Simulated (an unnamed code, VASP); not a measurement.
**InO: VASP beside the unnamed code**

POSCAR

```
InO
1.0
    3.4536140000      0.0000000000      0.0000000000
   -1.7268070000      2.9909174589      0.0000000000
    0.0000000000      0.0000000000     15.8771000000
In O
2 2
Direct
    0.6666670000      0.3333330000      0.5900210000
    0.6666670000      0.3333330000      0.4099790000
    0.0000000000      0.0000000000      0.6398670000
    0.0000000000      0.0000000000      0.3601330000
```

Contents of INCAR.step1:

```
SYSTEM = InO
  ALGO = Normal
  EDIFF = 1E-5
  ENCUT = 1480
  GGA = PE
  GGA_COMPAT = .False.
  ISMEAR = 0
  LASPH = .True.
  LCHARG = .False.
  LREAL = .False.
  LWAVE = .True.
  NBANDS = 27
  NELM = 120
  PREC = Accurate
  SIGMA = 0.01
```

File INCAR.step2:

```
SYSTEM = InO
  ALGO = Normal
  EDIFF = 1E-6
  ENCUT = 1480
  GGA_COMPAT = .False.
  ISIF = 2
  ISMEAR = 0
  ISTART = 1
  LASPH = .True.
  LCHARG = .False.
  LMIXTAU = .True.
  LREAL = .False.
  LWAVE = .False.
  METAGGA = R2SCAN
  NBANDS = 27
  NELM = 120
  PREC = Accurate
  SIGMA = 0.01
```

Contents of KPOINTS:

```
k-points
0
Gamma
  6 6 1
  0 0 0
```

Input for the unnamed code:

```yaml
crystal:
  lattice:
    - [3.453614, 0.0, 0.0]
    - [-1.7268069999999993, 2.9909174588655905, 0.0]
    - [0.0, 0.0, 15.8771]
  atoms:
    - { symbol: In, position: [0.666667, 0.333333, 0.5900210000000001] }
    - { symbol: In, position: [0.666667, 0.333333, 0.409979] }
    - { symbol: O, position: [0.0, 0.0, 0.639867] }
    - { symbol: O, position: [0.0, 0.0, 0.360133] }
basis:
  ecutwfc: 525.0
kpoints:
  mp_grid:
    grid: [6, 6, 1]
hamiltonian:
  xc: r2scan
scf:
  occupations:
    method: fixed
output:
  forces: true
  stress: true
```

Alike in both runs: task single point; functional r2SCAN; k mesh 6 × 6 × 1; no spin polarisation.

|  | VASP | unnamed code |
| --- | --- | --- |
| version | VASP 6.6.1 | unnamed code |
| potentials or method | VASP PAW PBE potentials, release 64 (In_d, O_h), cutoff 1480 eV | plane waves, PAW |
| occupations | gaussian, width 0.01 eV | fixed |
| valence electrons in the cell | 38 | 38 |

|  | VASP | unnamed code | unnamed code less VASP |
| --- | --- | --- | --- |
| rms of the force components (eV/Å) | 0.160 | 0.195 | +0.0357 |

VASP's potentials were made for PBE, not for r2SCAN. Atom by atom the forces differ by 0.036 eV/Å (rms over components). The unnamed code's warnings: structure snapped to symmetry.
